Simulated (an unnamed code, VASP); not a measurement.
**Mg3Be in VASP and in the unnamed code**

Contents of INCAR:

```
ALGO     = Fast           # electronic algorithm
EDIFF    = 1E-7           # SCF threshold, eV
EDIFFG   = -0.025         # ionic threshold
ENCUT    = 600            # plane-wave cutoff, eV
GGA      = PE             # functional
IBRION   = 2              # ionic algorithm
ISIF     = 3              # what is computed and relaxed
ISMEAR   = 0              # smearing method
LASPH    = T              # aspherical terms in the spheres
LCHARG   = F              # write CHGCAR
LREAL    = F              # projectors in reciprocal space
LWAVE    = F              # write WAVECAR
NELM     = 100            # most SCF steps
NSW      = 80             # ionic steps
PREC     = Accurate       # precision mode
SIGMA    = 0.2            # smearing width, eV
```

The input KPOINTS:

```
k-points
0
Gamma
  6 6 6
```

File POSCAR:

```
Mg3Be
1.0
   -3.2663431452      0.0145132423     -3.3690961695
   -3.1861811533     -3.3100010365     -0.0656487496
   -6.4688855944      3.4721730738      3.2907822312
Mg Be
6 2
Direct
    0.8509174508      0.8755820584      0.3724312768
    0.3849202378      0.3353437065      0.8814639280
    0.6600232652      0.6640055592      0.1002057453
    0.0882280723      0.1403780295      0.6351933273
    0.9551798936      0.9913372571      0.0191242372
    0.4974212001      0.5147819679      0.5069347969
    0.2731203493      0.2649430503      0.2351311458
    0.7901895307      0.7136283710      0.7495155426
```

Input for the unnamed code:

```yaml
crystal:
  lattice:
    - [-3.2663431452, 0.0145132423, -3.3690961695]
    - [-3.1861811533, -3.3100010365, -0.0656487496]
    - [-6.4688855944, 3.4721730738, 3.2907822312]
  atoms:
    - { symbol: Mg, position: [0.8509174508, 0.8755820584, 0.3724312768] }
    - { symbol: Mg, position: [0.3849202378, 0.3353437065, 0.881463928] }
    - { symbol: Mg, position: [0.6600232652, 0.6640055592, 0.1002057453] }
    - { symbol: Mg, position: [0.0882280723, 0.1403780295, 0.6351933273] }
    - { symbol: Mg, position: [0.9551798936, 0.9913372571, 0.0191242372] }
    - { symbol: Mg, position: [0.4974212001, 0.5147819679, 0.5069347969] }
    - { symbol: Be, position: [0.2731203493, 0.2649430503, 0.2351311458] }
    - { symbol: Be, position: [0.7901895307, 0.713628371, 0.7495155426] }
basis:
  ecutwfc: 420
kpoints:
  mp_grid: { grid: [6, 6, 6] }
hamiltonian:
  xc: pbe
scf:
  occupations: { method: gaussian, width: 0.2 }
  lower_state_search: "off"
output:
  forces: true
  stress: true
  eigenvalues: true
relax:
  adjacent_minimum: "off"
  f_tol: 0.025
  max_steps: 60
  cell: { stress_tol: 0.25 }
```

Change from the starting cell: cell x2, atoms moved at random (sigma 0.1 Å) and cell strained at random (1.5 %), then relaxed without symmetry.

Alike in both runs: task relaxation of cell and atoms; functional PBE; k mesh 6 × 6 × 6; occupations gaussian, width 0.2 eV; no spin polarisation.

|  | VASP | unnamed code |
| --- | --- | --- |
| version | VASP 6.6.1 | unnamed code |
| potentials or method | VASP PAW PBE potentials, release 64 (Mg, Be), cutoff 600 eV | scalar-relativistic, plane waves, PAW |
| valence electrons in the cell | 16 | 64 |

|  | VASP | unnamed code | unnamed code less VASP |
| --- | --- | --- | --- |
| gap on the k mesh at the Fermi level, each at its own relaxed structure (eV) | none | none | - |
| relaxed volume (Å³/atom) | 18.63 | 18.65 | +0.023 |
| relaxed length of the cell vector where the two differ most (Å) | 4.468 | 4.486 | +0.0180 |

A gap of «none» marks a metal or a gap that the smearing closes. VASP's potentials hold 16 valence electrons a cell and the unnamed code's 64, so a difference there can come from the potentials and not from the codes.

Time and hardware:

- unnamed code: 237 s of wall time on 1 thread of an Intel Xeon 6975P-C (Granite Rapids), started by `dft run input.yaml --threads 1 --pin off --max-ram 2048MiB --backend cpu --events-out ev --progress --plain --runs-dir out`.

Each time is that of a single run on a host shared with other jobs, which can slow it. The unnamed code's time covers its whole relaxation, of 11 steps. The unnamed code was a development build. These times show the scale of the cost.
